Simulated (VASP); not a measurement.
ZrB2:

```
Zr B
1.0
     3.17000    0.00000    0.00000
    -1.58500    2.74530    0.00000
     0.00000    0.00000    3.53300
Zr B
1 2
Direct
  0.00000 0.00000 0.00000
  0.33333 0.66667 0.50000
  0.66667 0.33333 0.50000
```

Base run:

```yaml
Program: VASP 6.6.1
Functional: r2SCAN
Potentials_or_basis: VASP PAW PBE potentials, release 64 (Zr_sv, B)
Cutoff: 550 eV
k_mesh: 12 × 12 × 9
Occupations: methfessel-paxton, width 0.05 eV
Spin: no spin polarisation
```

Its results: band gap on the k mesh zero (bands 9 and 10 overlap by 1.41 eV); pressure 0.8 GPa.

The run is repeated on the same cell with these changes: functional from r2SCAN to LDA; potentials or basis from VASP PAW PBE potentials, release 64 (Zr_sv, B) to VASP PAW LDA potentials, release 64 (Zr_sv, B); cutoff from 550 eV to 500 eV. What comes out?

Band gap on the k mesh zero (bands 9 and 10 overlap by 1.29 eV); pressure -8.4 GPa.

Caveats: the PAW data sets were made with another functional, which shifts forces and pressure a little (at least some runs); the cell stands under tension (at least some runs).

Wall-clock times with 3 atoms in the input: LDA single point, 45 s on one MPI rank of AMD EPYC (Zen 4); r2SCAN single point, 2 min on one MPI rank of Intel Xeon 8481C. Launch command: `mpirun -np 1 vasp_std > vasp.out`. This isn't a like-for-like benchmark. The hosts were shared with other jobs, which can slow a run.
